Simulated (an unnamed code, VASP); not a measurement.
# Two plane-wave programs on Cr2O3

File INCAR:

```
  PREC = Accurate
  ENCUT = 520
  EDIFF = 1E-6
  ISMEAR = 0
  SIGMA = 0.05
  LREAL = False
  LASPH = True
  NELM = 150
  ALGO = Normal
  ISIF = 2
  LWAVE = False
  LCHARG = False
  ISPIN = 2
  MAGMOM = 3 -3 -3 3 0 0 0 0 0 0
  LORBIT = 11
  LMAXMIX = 4
  GGA = PE
  NBANDS = 57
```

File KPOINTS:

```
regular mesh
0
Gamma
  6 6 6
```

POSCAR

```
Cr2O3
1.0
    2.5150017890      1.4520369599      4.5349651325
   -2.5150017890      1.4520369599      4.5349651325
    0.0000000000     -2.9040739198      4.5349651325
Cr O
4 6
Direct
    0.3501065282      0.3501065282      0.3501065282
    0.1498934718      0.1498934718      0.1498934718
    0.6498934718      0.6498934718      0.6498934718
    0.8501065282      0.8501065282      0.8501065282
    0.5515020646      0.9484979354      0.2500000000
    0.2500000000      0.5515020646      0.9484979354
    0.9484979354      0.2500000000      0.5515020646
    0.4484979354      0.0515020646      0.7500000000
    0.7500000000      0.4484979354      0.0515020646
    0.0515020646      0.7500000000      0.4484979354
```

Input for the unnamed code:

```yaml
crystal:
  lattice:
    - [2.515001789, 1.4520369599, 4.5349651325]
    - [-2.515001789, 1.4520369599, 4.5349651325]
    - [0.0, -2.9040739198, 4.5349651325]
  atoms:
    - { symbol: Cr, position: [0.3501065282, 0.3501065282, 0.3501065282], spin: 3.0 }
    - { symbol: Cr, position: [0.1498934718, 0.1498934718, 0.1498934718], spin: -3.0 }
    - { symbol: Cr, position: [0.6498934718, 0.6498934718, 0.6498934718], spin: -3.0 }
    - { symbol: Cr, position: [0.8501065282, 0.8501065282, 0.8501065282], spin: 3.0 }
    - { symbol: O, position: [0.5515020646, 0.9484979354, 0.25] }
    - { symbol: O, position: [0.25, 0.5515020646, 0.9484979354] }
    - { symbol: O, position: [0.9484979354, 0.25, 0.5515020646] }
    - { symbol: O, position: [0.4484979354, 0.0515020646, 0.75] }
    - { symbol: O, position: [0.75, 0.4484979354, 0.0515020646] }
    - { symbol: O, position: [0.0515020646, 0.75, 0.4484979354] }
basis:
  ecutwfc: 420
  ecutrho_ratio: 4
kpoints:
  mp_grid: { grid: [6, 6, 6] }
hamiltonian:
  xc: pbe
scf:
  occupations: { method: gaussian, width: 0.05 }
  lower_state_search: "off"
output:
  forces: true
  stress: true
  eigenvalues: true
  populations: true
magnetization:
  spin_polarized: true
```

Alike in both runs: task single point; functional PBE; k mesh 6 × 6 × 6; occupations gaussian, width 0.05 eV; collinear spin.

|  | VASP | unnamed code |
| --- | --- | --- |
| version | VASP 6.6.1 | unnamed code |
| potentials or method | VASP PAW PBE potentials, release 64 (Cr_pv, O) | scalar-relativistic, plane waves, PAW |
| plane-wave cutoff (eV) | 520 | 420 |
| valence electrons in the cell | 84 | 92 |

|  | VASP | unnamed code | unnamed code less VASP |
| --- | --- | --- | --- |
| gap on the k mesh at the Fermi level (eV) | 1.60 | 1.61 | +0.012 |
| least direct gap on the mesh (eV) | 1.65 | 1.66 | +0.010 |
| pressure (GPa) | -2.8 | -3.4 | -0.55 |
| traceless stress, the component that is largest in VASP (GPa) | 0.78 | 0.80 | +0.018 |
| rms of the force components (eV/Å) | 0.220 | 0.224 | +0.0040 |
| net moment per atom (μB) | 0.00 | 0.00 | 0.000 |
| size of the moment on the site where the two differ most (μB) | 2.70 | 2.29 | -0.405 |

Site moments also hang on the region over which each program counts them. Atom by atom the forces differ by 0.005 eV/Å (rms over components). VASP's potentials hold 84 valence electrons a cell and the unnamed code's 92, so a difference there can come from the potentials and not from the codes.

Cost of the runs:

|  | unnamed code | VASP |
| --- | --- | --- |
| wall time | 19 s | not given |
| run on | 4 threads | 1 core |
| processor | Intel Xeon at 2.7 GHz | Intel Xeon 8259CL |
| launch command | `dft run input.yaml --threads 4 --pin off --max-ram 10240MiB --backend cpu --events-out ev --progress --plain --runs-dir out` | `mpirun -np 1 vasp_std > vasp.out` |

Each run was timed once on a host shared with other jobs, which can slow it. A run may also have computed things that aren't shown. The unnamed code was a development build.
